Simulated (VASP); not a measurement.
Set up this calculation in VASP 6.6.1, as the native input.

```
Task                   : single point
Functional             : PBE
Potentials or basis    : VASP PAW PBE potentials, release 64 (Re)
Cutoff                 : 520 eV
k mesh                 : 15 × 9 × 1
Occupations            : fermi-dirac, width 0.08 eV
Spin                   : no spin polarisation
Dipole correction      : yes
Further INCAR settings : ALGO = Normal; EDIFF = 1e-07; NBANDS = 30
```

The structure of Re lies in POSCAR:

```
Re
1.0
    2.7758621372      0.0000000000      0.0000000000
    0.0000000000      4.4818846070      0.0000000000
    0.0000000000      0.0000000000     21.6093000000
Re
6
Direct
    0.7500000000      0.7500000000      0.3758865937
    0.2500000000      0.2500000000      0.4072831877
    0.2500000000      0.7500000000      0.4814633205
    0.7500000000      0.2500000000      0.5185366810
    0.7500000000      0.7500000000      0.5927168111
    0.2500000000      0.2500000000      0.6241134061
```

The input as run:

INCAR

```
SYSTEM = Re
PREC = Accurate ; ENCUT = 520
EDIFF = 1E-7 ; ISMEAR = -1
SIGMA = 0.08 ; LREAL = .False.
LASPH = .True. ; NELM = 100
ALGO = Normal ; ISIF = 2
LWAVE = .False. ; LCHARG = .True.
LDIPOL = .True. ; IDIPOL = 3
DIPOL = 0.5 0.5 0.500 ; GGA = PE
LELF = .True. ; LVHAR = .True.
LVACPOTAV = .True. ; NBANDS = 30
```

KPOINTS

```
Automatic mesh
0
Gamma
  15 9 1
  0 0 0
```

Potentials or basis: VASP PAW PBE potentials, release 64 (Re).

Run with:

```sh
$ cat potpaw_PBE.64/Re/POTCAR > POTCAR
$ mpirun -np 1 vasp_std > vasp.out
```

It gave:

```yaml
Largest_force: 0.047 eV/Å
Band_gap_on_the_k_mesh: zero (bands 21 and 22 overlap by 1.54 eV)
```

Caveat: spin-orbit coupling is left out, which moves the levels of the heavy elements.

It took 7.2 min on 1 thread of AMD EPYC 9R45 96-Core Processor (Zen 5), on a shared host, peak memory 0.48 GiB.
